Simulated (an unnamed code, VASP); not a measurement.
## Two plane-wave programs on MoSe2

```xyz
3
Lattice="3.3072 0.0000 0.0000 -1.6536 2.8641 0.0000 0.0000 0.0000 30.4799" Properties=species:S:1:pos:R:3 pbc="T T T"
Mo    0.0000    0.0000    9.0000
Se    0.0000    1.9094   10.6867
Se    1.6536    0.9547    7.3133
```

Alike in both runs: task single point; functional r2SCAN; k mesh 12 × 12 × 1; occupations fermi-dirac, width 0.02 eV; no spin polarisation.

|  | VASP | unnamed code |
| --- | --- | --- |
| version | VASP 6.6.1 | unnamed code |
| potentials or method | VASP PAW PBE potentials, release 64 (Mo_sv, Se) | plane waves, PAW |
| plane-wave cutoff (eV) | 440 | 500 |
| valence electrons in the cell | 26 | 46 |

The unnamed code gave:

| Property | Result |
| --- | --- |
| rms of the force components (eV/Å) | 0.000 |

**Question.** What did VASP give for the same quantities?

**Answer.** rms of the force components (eV/Å): 0.016.

VASP's potentials were made for PBE, not for r2SCAN. Atom by atom the forces differ by 0.015 eV/Å (rms over components). With one functional, cell and mesh, what is left measures potentials, basis and numerics. VASP's potentials hold 26 valence electrons a cell and the unnamed code's 46, so a difference there can come from the potentials and not from the codes.

Time and hardware:

- unnamed code: 15 s of wall time on 2 threads of an Arm Neoverse V1, started by `dft run input.yaml --threads 2 --pin off --max-ram 2764MiB --backend cpu --events-out ev --progress --plain --runs-dir out`.

Each time is that of a single run on a host shared with other jobs, which can slow it. A run may also have computed things that aren't shown. The unnamed code was a development build.
